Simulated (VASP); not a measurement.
Write the native input for VASP 6.6.1 that does the following.

```
Task                   : single point
Functional             : revPBE
Potentials or basis    : VASP PAW PBE potentials, release 64 (Lu, In_d, Mn_pv)
Cutoff                 : 520 eV
k mesh                 : 7 × 7 × 8
Occupations            : fermi-dirac, width 0.05 eV
Spin                   : collinear spin, ferromagnetic start
Starting moments       : [0.0, 0.0, 4.0] μB
Dipole correction      : no
Further INCAR settings : ALGO = Normal; EDIFF = 1e-06; NBANDS = 36
```

The structure of LuMnIn lies in POSCAR:

```
LuMnIn
1.0
    4.7802396124      0.0000000000      0.0000000000
   -2.3901198062      4.1398089405      0.0000000000
    0.0000000000      0.0000000000      3.4344409877
Lu In Mn
1 1 1
Direct
    0.0000000000      0.0000000000      0.0000000000
    0.6666666667      0.3333333333      0.5000000000
    0.3333333333      0.6666666667      0.5000000000
```

One way to write it, as run:

INCAR

```
SYSTEM = LuMnIn
  ALGO = Normal
  EDIFF = 1E-6
  ENCUT = 520
  GGA = RE
  ISIF = 2
  ISMEAR = -1
  ISPIN = 2
  LASPH = .TRUE.
  LCHARG = .FALSE.
  LMAXMIX = 4
  LORBIT = 11
  LREAL = .FALSE.
  LWAVE = .FALSE.
  MAGMOM = 0 0 4
  NBANDS = 36
  NELM = 150
  PREC = Accurate
  SIGMA = 0.05
```

KPOINTS

```
k-points
0
G
  7 7 8
  0 0 0
```

Potentials or basis: VASP PAW PBE potentials, release 64 (Lu, In_d, Mn_pv).

Command:

```console
$ cat potpaw_PBE.64/Lu/POTCAR potpaw_PBE.64/In_d/POTCAR potpaw_PBE.64/Mn_pv/POTCAR > POTCAR
$ mpirun -np 1 vasp_std > vasp.out
```

It gave:

```json
{
 "Pressure": "0.1 GPa",
 "Net moment": "3.55 μB per cell",
 "Site moments": "Lu -0.16; In -0.04; Mn +3.70 μB",
 "Valence electrons inside the program's atomic spheres": "Lu 23.05; In 11.56; Mn 11.42"
}
```

Caveat: the PAW data sets were made with another functional, which shifts forces and pressure a little.

Wall time 83 s on 1 thread of Intel(R) Xeon(R) 6975P-C (Granite Rapids) (shared host), peak memory 0.32 GiB.
